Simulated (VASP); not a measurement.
Ti3Nb, 4 atoms in the cell. Symmetry: Pm-3m, No. 221, cubic system. Conventional cell: a = 4.133 Å, b = 4.133 Å, c = 4.133 Å, α = 90.00°, β = 90.00°, γ = 90.00°. Ti (site symmetry 4/mmm) has 8 Ti at 2.92 Å and 4 Nb at 2.92 Å within 3.8 Å. Within 3.8 Å of Nb (site symmetry m-3m) lie 12 Ti at 2.92 Å. 

| Item | Value |
| --- | --- |
| Program | VASP 6.6.1 |
| Task | single point |
| Functional | r2SCAN |
| Potentials or basis | VASP PAW PBE potentials, release 64 (Ti_sv, Nb_sv) |
| Cutoff | 550 eV |
| k mesh | 5 × 5 × 5 |
| Occupations | fermi-dirac, width 0.1 eV |
| Spin | no spin polarisation |
| Dipole correction | no |
| Further INCAR settings | ALGO = Normal; EDIFF = 1e-06; NBANDS = 32 |

Potentials or basis: VASP PAW PBE potentials, release 64 (Ti_sv, Nb_sv).

Run with:

```sh
$ cat potpaw_PBE.64/Ti_sv/POTCAR potpaw_PBE.64/Nb_sv/POTCAR > POTCAR
$ cp INCAR.step1 INCAR
$ mpirun -np 1 vasp_std > vasp.out
$ cp INCAR.step2 INCAR
$ mpirun -np 1 vasp_std > vasp.out
```

Hardware: 1 thread of Intel(R) Xeon(R) Processor (Emerald Rapids), with other jobs on the host.

Estimate the wall time of this run.

Wall time 91 s on 1 thread of Intel(R) Xeon(R) Processor (Emerald Rapids) (shared host), peak memory 0.19 GiB. Counts: k points 10.
